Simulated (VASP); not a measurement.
# TaO2 in VASP: single point with PBE+D3(BJ)

Aim: the single point of TaO2 with PBE+D3(BJ).

All numbers are computed with VASP 6.6.1; they aren't measurements. Logs are shortened: lines on timing, memory, paths and dates and some standing lists are left out, and cuts for length are marked.

## Step 1: The cell of the first run

The cell holds a slab with vacuum, 3 atoms: a = 3.022 Å, b = 3.022 Å, c = 32.000 Å, α = 90.00°, β = 90.00°, γ = 120.00°.

## Step 2: Single point, PBE+D3(BJ)

The input, INCAR:

```
PREC = Accurate
ENCUT = 520
EDIFF = 1E-6
ISMEAR = 0
SIGMA = 0.1
LREAL = F
LASPH = T
NELM = 120
ALGO = Normal
ISIF = 2
LWAVE = F
LCHARG = T
LDIPOL = T
IDIPOL = 3
DIPOL = 0.5 0.5 0.500
GGA = PE
IVDW = 12
LELF = T
LVHAR = T
LVACPOTAV = T
NBANDS = 18
GGA_COMPAT = F
NELMDL = -8
```

The input, KPOINTS:

```
Automatic mesh
0
Gamma
  9 9 1
```

The input, POSCAR:

```
TaO2
1.0
    3.0222872000      0.0000000000      0.0000000000
   -1.5111436000      2.6173774927      0.0000000000
    0.0000000000      0.0000000000     32.0000000000
Ta O
1 2
Direct
    0.0000000000      0.0000000000      0.5000000000
    0.3333333333      0.6666666667      0.5443342045
    0.3333333333      0.6666666667      0.4556657955
```

Potentials or basis: VASP PAW PBE potentials, release 64 (Ta_pv, O).

Command:

```console
$ cat potpaw_PBE.64/Ta_pv/POTCAR potpaw_PBE.64/O/POTCAR > POTCAR
$ mpirun -np 1 vasp_std > vasp.out
```

OUTCAR:

```text
PREC = Accurate
   ENCUT = 520
   EDIFF = 1E-6
   ISMEAR = 0
   LREAL = F
   LASPH = T
   NELM = 120
   ISIF = 2
   GGA = PE
   IVDW = 12
   NELMDL = -8
 IVDW          = 12

 ion  position               nearest neighbor table
   1  0.000  0.000  0.500-   2 2.25   3 2.25   2 2.25   3 2.25   2 2.25   3 2.25
   2  0.333  0.667  0.544-   1 2.25   1 2.25   1 2.25
   3  0.333  0.667  0.456-   1 2.25   1 2.25   1 2.25

  LATTYP: Found a hexagonal cell.
 ALAT       =     3.0222872000
 C/A-ratio  =    10.5880076520

  Lattice vectors:

 A1 = (   3.0222872000,   0.0000000000,   0.0000000000)
 A2 = (  -1.5111436000,   2.6173774927,   0.0000000000)
 A3 = (   0.0000000000,   0.0000000000,  32.0000000000)

Analysis of symmetry for initial positions (statically):
=====================================================================
 Subroutine PRICEL returns:
 Original cell was already a primitive cell.

 Routine SETGRP: Setting up the symmetry group for a
 hexagonal supercell.

 Subroutine GETGRP returns: Found 12 space group operations
 (whereof 12 operations were pure point group operations)
 out of a pool of 24 trial point group operations.

The static configuration has the point symmetry D_3h.

Analysis of symmetry for dynamics (positions and initial velocities):
=====================================================================
 Subroutine PRICEL returns:
 Original cell was already a primitive cell.

 Routine SETGRP: Setting up the symmetry group for a
 hexagonal supercell.

 Subroutine GETGRP returns: Found 12 space group operations
 (whereof 12 operations were pure point group operations)
 out of a pool of 24 trial point group operations.

The dynamic configuration has the point symmetry D_3h.

 Subroutine INISYM returns: Found 12 space group operations
 (whereof 12 operations are pure point group operations),
 and found     1 'primitive' translations

----------------------------------------------------------------------------------------

                                     Primitive cell

  volume of cell :     253.1349

  direct lattice vectors                    reciprocal lattice vectors
     3.022287200  0.000000000  0.000000000     0.330875239  0.191030908  0.000000000
    -1.511143600  2.617377493  0.000000000     0.000000000  0.382061817  0.000000000
     0.000000000  0.000000000 32.000000000     0.000000000  0.000000000  0.031250000

[... 75 lines left out ...]
   NSW    =      0    number of steps for IOM
   IBRION =     -1    ionic relax: 0-MD 1-quasi-New 2-CG
   NFREE  =      0    steps in history (QN), initial steepest desc. (CG)
   ISIF   =      2    stress and relaxation
   ISYM   =      2    0-nonsym 1-usesym 2-fastsym
   POTIM  = 0.5000    time-step for ionic-motion
   TEBEG  =    0.0;   TEEND  =   0.0 temperature during run
   PSTRESS=    0.0 pullay stress
   NELECT =      23.0000    total number of electrons
   NUPDOWN=      -1.0000    fix difference up-down
   EMIN   =  10.00;   EMAX   =-10.00  energy-range for DOS
   EFERMI =   0.00;   METHOD = LEGACY
   ISMEAR =     0;   SIGMA  =   0.10  broadening in eV -4-tet -1-fermi 0-gaus
   EFERMI_NEDOS =   21; number of points for ismear=-14 and -15
   IALGO  =     38    algorithm
   IMIX   =      4    mixing-type and parameters
     AMIX     =   0.40;   BMIX     =  1.00
     AMIX_MAG =   1.60;   BMIX_MAG =  1.00
  volume/ion in A,a.u.               =      84.38       569.41
  Fermi-wavevector in a.u.,A,eV,Ry     =   0.735981  1.390803  7.369846  0.541668
  Thomas-Fermi vector in A             =   1.829310
   LORBIT       =      0    0 simple, 1 ext, 2 COOP (PROOUT), +10 PAW based schemes
   GGA     = PE    functional components
   LHFCALC =     F    Hartree Fock is set to
   AEXX    =    0.0000 exact exchange contribution
   IVDW    =    12    specifies the selected vdW correction
   LEPSILON=     F    determine dielectric tensor
   LRPA    =     F    only Hartree local field effects (RPA)
 non-spin polarized calculation
 Gauss-broadening in eV      SIGMA  =   0.10
  energy-cutoff  :      520.00
  volume of cell :      253.13
 maximum number of plane-waves:      6879
 NGX is ok and might be reduce to    24
   NGX = 11   NGY = 11   NGZ =119

 dipolmoment           0.000000      0.000000      0.000000 electrons x Angstroem

 number of electron      23.0000005 magnetization

 dipolmoment           0.000000      0.000000     -0.000000 electrons x Angstroem

 Free energy of the ion-electron system (eV)
  ---------------------------------------------------
  ext. energy  EPLUGINS =         0.00000000
  ---------------------------------------------------
  free energy    TOTEN  =       -27.38878385 eV

  energy without entropy =      -27.37558964  energy(sigma->0) =      -27.38218674

 E-fermi :  -6.2876     XC(G=0):  -2.0498

 val. band max:       -6.3084356676   @ k =   0.4444   0.0000   0.0000
 cond. band min:      -6.2362903526   @ k =   0.4444   0.1111   0.0000
 fundamental gap:      0.0721453150
 Fermi energy:        -6.2875743411

 k-point     1 :       0.0000    0.0000    0.0000
  band No.  band energies     occupation
      1     -41.3230      2.00000
      2     -40.9916      2.00000
      3     -40.9916      2.00000
      4     -24.3572      2.00000
      5     -23.3333      2.00000
      6     -11.9870      2.00000
[... 229 lines left out ...]
      5     -23.2954      2.00000
      6     -11.1344      2.00000
[... 10 lines left out ...]
     17       4.3538      0.00000
     18       6.0972      0.00000

------------------------ aborting loop because EDIFF is reached ----------------------------------------

 Edisp (eV)   -0.39620

 E8    (eV) :    -0.1800

  FORCE on cell =-STRESS in cart. coord.  units (eV):
  Direction    XX          YY          ZZ          XY          YZ          ZX
  --------------------------------------------------------------------------------------
  -------------------------------------------------------------------------------------
  Total      -5.01600    -5.01600   -12.72091     0.00000     0.00000     0.00000
  in kB     -31.74800   -31.74800   -80.51501     0.00000     0.00000     0.00000
  external pressure =      -48.00 kB  Pullay stress =        0.00 kB

 VOLUME and BASIS-vectors are now :
 -----------------------------------------------------------------------------
  energy-cutoff  :      520.00
  volume of cell :      253.13
      direct lattice vectors                 reciprocal lattice vectors
     3.022287200  0.000000000  0.000000000     0.330875239  0.191030908  0.000000000
    -1.511143600  2.617377493  0.000000000     0.000000000  0.382061817  0.000000000
     0.000000000  0.000000000 32.000000000     0.000000000  0.000000000  0.031250000

 POSITION                                       TOTAL-FORCE (eV/Angst)
 -----------------------------------------------------------------------------------
      0.00000      0.00000     16.00000         0.000000     -0.000000     -0.000000
     -0.00000      1.74492     17.41869         0.000000      0.000000     -4.465419
     -0.00000      1.74492     14.58131        -0.000000      0.000000      4.465419
 -----------------------------------------------------------------------------------
    total drift:                                0.000000     -0.000000     -0.000000

  FREE ENERGIE OF THE ION-ELECTRON SYSTEM (eV)
  ---------------------------------------------------
  free  energy   TOTEN  =       -27.7849807075 eV

  energy  without entropy=      -27.7717864994  energy(sigma->0) =      -27.77838360

 vacuum level on the upper side and lower side of the slab         1.614         1.614
```

It took 40 s on 1 thread of Intel Xeon 6975P-C (Granite Rapids), shared host; peak memory 0.39 GiB.

Results:

```yaml
Free_energy: -27.7850 eV
Largest_force: 4.465 eV/Å
Band_gap_on_the_k_mesh: zero (an odd number of electrons rules out a gap without spin polarisation)
Dispersion_energy_per_atom: -0.132 eV
```

Forces in eV/Å, atoms in the order of the input:
```
Ta   0.000  0.000  0.000
O    0.000  0.000 -4.465
O    0.000  0.000  4.465
```

Caveat: spin-orbit coupling is left out, which moves the levels of the heavy elements; an odd number of electrons without spin polarisation forces a metal; a magnetic or distorted state may lie lower.
